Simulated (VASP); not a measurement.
Write the native input for VASP 6.6.1 that does the following.

```yaml
Task: single point
Functional: HSE06
Potentials_or_basis: VASP PAW PBE potentials, release 64 (Zn, Mg, S)
Cutoff: 520 eV
k_mesh: 1 × 1 × 1
Occupations: fermi-dirac, width 0.05 eV
Spin: no spin polarisation
Dipole_correction: no
Grid_for_exact_exchange_PRECFOCK: Fast
Further_INCAR_settings: LREAL = Auto; ALGO = Normal; EDIFF = 1e-06; NBANDS = 216
Share_of_exact_exchange: 0.25
Screening_parameter: 0.2079 1/Å
```

Mg11Zn5S16:

```xyz
64
Lattice="11.1177 0.0000 0.0000 0.0000 11.1177 0.0000 0.0000 0.0000 11.1177" Properties=species:S:1:pos:R:3 pbc="T T T"
Zn    0.0618    0.0279    0.0028
Zn    0.0572   11.1057    5.5533
Zn    5.5454    5.4913    0.0146
Zn    2.8128    2.7377   11.1058
Zn    2.7583    8.4040    5.5677
Zn    2.7736    0.0265    2.7728
Zn    2.7547    0.0237    8.3303
Zn    8.2841    5.5275    2.7518
Zn    5.5377    2.7900    2.7312
Zn    5.5066    2.7762    8.3588
Mg   11.1122    5.5397    0.0201
Mg   11.1118    5.5739    5.5332
Mg    5.4899    0.0539   11.1158
Mg    5.4961    0.0231    5.5514
Mg    5.5428    5.5467    5.5360
Mg    2.7901    2.7272    5.5440
Mg    2.7712    8.3772    0.0049
Mg    8.2869    2.7913    0.0202
Mg    8.3176    2.7744    5.5424
Mg    8.3398    8.3192    0.0140
Mg    8.3448    8.3403    5.5281
Mg    2.8143    5.5400    2.7597
Mg    2.8099    5.5363    8.3621
Mg    8.3640    0.0160    2.7766
Mg    8.3479    0.0190    8.3454
Mg    8.2975    5.5380    8.3517
Mg    0.0234    2.7407    2.7571
Mg    0.0337    2.7209    8.3662
Mg    0.0212    8.3756    2.7940
Mg    0.0375    8.4013    8.3097
Mg    5.5298    8.3203    2.7783
Mg    5.5151    8.3386    8.3513
S     1.4648    1.3493    1.3346
S     1.3970    1.2948    6.9353
S     1.3968    6.9548    1.3952
S     1.4511    6.9946    6.9059
S     6.8917    1.4206    1.4396
S     6.8726    1.4430    7.0059
S     6.9129    6.8361    1.3772
S     6.9345    6.9605    6.9390
S     4.1972    4.0937    1.3265
S     4.2027    4.1057    6.9702
S     4.1153    9.7838    1.4444
S     4.0584    9.7483    6.9715
S     9.6723    4.1900    1.4431
S     9.7418    4.1515    6.9688
S     9.7997    9.7907    1.3294
S     9.7710    9.7900    6.8732
S     4.1682    1.4098    4.0378
S     4.0953    1.4281    9.6489
S     4.0925    7.0098    4.2347
S     4.2118    6.8983    9.8195
S     9.8018    1.3373    4.2302
S     9.7639    1.3561    9.8191
S     9.6579    6.8974    4.0768
S     9.7529    6.9539    9.6976
S     1.4053    4.1540    4.1623
S     1.4416    4.1051    9.7962
S     1.4525    9.8012    4.2002
S     1.4081    9.8424    9.7251
S     6.9135    4.1504    4.0587
S     6.8281    4.1419    9.7217
S     6.9316    9.7445    4.1607
S     6.9237    9.7440    9.7498
```

These files were run (other wordings do the same):

POSCAR

```
Mg11Zn5S16
1.0
   11.1176610000      0.0000000000      0.0000000000
    0.0000000000     11.1176610000      0.0000000000
    0.0000000000      0.0000000000     11.1176610000
Zn Mg S
10 22 32
Direct
    0.0055580000      0.0025130000      0.0002480000
    0.0051470000      0.9989220000      0.4994990000
    0.4987950000      0.4939260000      0.0013100000
    0.2529990000      0.2462470000      0.9989330000
    0.2480980000      0.7559100000      0.5007960000
    0.2494750000      0.0023850000      0.2494050000
    0.2477740000      0.0021350000      0.7492830000
    0.7451300000      0.4971840000      0.2475180000
    0.4981000000      0.2509550000      0.2456660000
    0.4953030000      0.2497100000      0.7518530000
    0.9995120000      0.4982790000      0.0018050000
    0.9994690000      0.5013560000      0.4976980000
    0.4938030000      0.0048460000      0.9998290000
    0.4943600000      0.0020810000      0.4993310000
    0.4985560000      0.4989080000      0.4979490000
    0.2509580000      0.2452990000      0.4986700000
    0.2492590000      0.7535060000      0.0004420000
    0.7453840000      0.2510690000      0.0018170000
    0.7481450000      0.2495460000      0.4985200000
    0.7501370000      0.7482910000      0.0012610000
    0.7505930000      0.7501890000      0.4972350000
    0.2531340000      0.4983100000      0.2482290000
    0.2527410000      0.4979730000      0.7521500000
    0.7523190000      0.0014360000      0.2497460000
    0.7508680000      0.0017090000      0.7506470000
    0.7463350000      0.4981250000      0.7512110000
    0.0021030000      0.2465210000      0.2479950000
    0.0030310000      0.2447400000      0.7525140000
    0.0019030000      0.7533570000      0.2513130000
    0.0033690000      0.7556740000      0.7474350000
    0.4973870000      0.7483900000      0.2498970000
    0.4960650000      0.7500290000      0.7511720000
    0.1317530000      0.1213630000      0.1200450000
    0.1256520000      0.1164600000      0.6238130000
    0.1256400000      0.6255620000      0.1254930000
    0.1305230000      0.6291470000      0.6211690000
    0.6198850000      0.1277820000      0.1294860000
    0.6181690000      0.1297970000      0.6301610000
    0.6217910000      0.6148880000      0.1238770000
    0.6237410000      0.6260760000      0.6241390000
    0.3775260000      0.3682200000      0.1193180000
    0.3780210000      0.3692950000      0.6269500000
    0.3701600000      0.8800230000      0.1299200000
    0.3650400000      0.8768270000      0.6270650000
    0.8699940000      0.3768790000      0.1298010000
    0.8762450000      0.3734120000      0.6268240000
    0.8814510000      0.8806460000      0.1195780000
    0.8788720000      0.8805830000      0.6182250000
    0.3749170000      0.1268090000      0.3631850000
    0.3683610000      0.1284500000      0.8678850000
    0.3681110000      0.6305110000      0.3809010000
    0.3788390000      0.6204800000      0.8832300000
    0.8816440000      0.1202890000      0.3804980000
    0.8782370000      0.1219800000      0.8831970000
    0.8686960000      0.6203970000      0.3666930000
    0.8772450000      0.6254860000      0.8722660000
    0.1263990000      0.3736400000      0.3743890000
    0.1296680000      0.3692440000      0.8811380000
    0.1306460000      0.8815880000      0.3777920000
    0.1266540000      0.8852920000      0.8747430000
    0.6218490000      0.3733170000      0.3650700000
    0.6141700000      0.3725550000      0.8744390000
    0.6234730000      0.8764850000      0.3742390000
    0.6227670000      0.8764390000      0.8769650000
```

INCAR.step1

```
PREC = Accurate
ENCUT = 520
EDIFF = 1E-5
ISMEAR = -1
SIGMA = 0.05
LREAL = Auto
LASPH = T
NELM = 60
ALGO = Normal
ISIF = 2
LWAVE = T
LCHARG = F
NBANDS = 216
GGA = PE
LUSENCCL = F
```

INCAR.step2

```
PREC = Accurate
ENCUT = 520
EDIFF = 1E-6
ISMEAR = -1
SIGMA = 0.05
LREAL = Auto
LASPH = T
NELM = 60
ALGO = Normal
ISIF = 2
LWAVE = F
LCHARG = F
GGA = PE
LHFCALC = T
HFSCREEN = 0.2079
PRECFOCK = Fast
NBANDS = 216
ISTART = 1
LUSENCCL = F
```

KPOINTS

```
regular mesh
0
Gamma
  1 1 1
```

Potentials or basis: VASP PAW PBE potentials, release 64 (Zn, Mg, S).

Launch:

```console
$ cat potpaw_PBE.64/Zn/POTCAR potpaw_PBE.64/Mg/POTCAR potpaw_PBE.64/S/POTCAR > POTCAR
$ cp INCAR.step1 INCAR
$ mpirun -np 1 vasp_gam > vasp.out
$ cp INCAR.step2 INCAR
$ mpirun -np 1 vasp_gam > vasp.out
```

Results of the run:

```yaml
Pressure: 1.1 GPa
Largest_force: 0.258 eV/Å
Band_gap_on_the_k_mesh: 4.10 eV
```

Caveat: the k points lie up to 0.57 Å⁻¹ apart; the PAW data sets were made with another functional, which shifts forces and pressure a little.

Wall time 5.5 min on 1 × NVIDIA H100 80GB with 1 thread of Intel(R) Xeon(R) Platinum 8481C CPU @ 2.70GHz (Sapphire Rapids), on a shared host, peak memory 1.7 GiB.
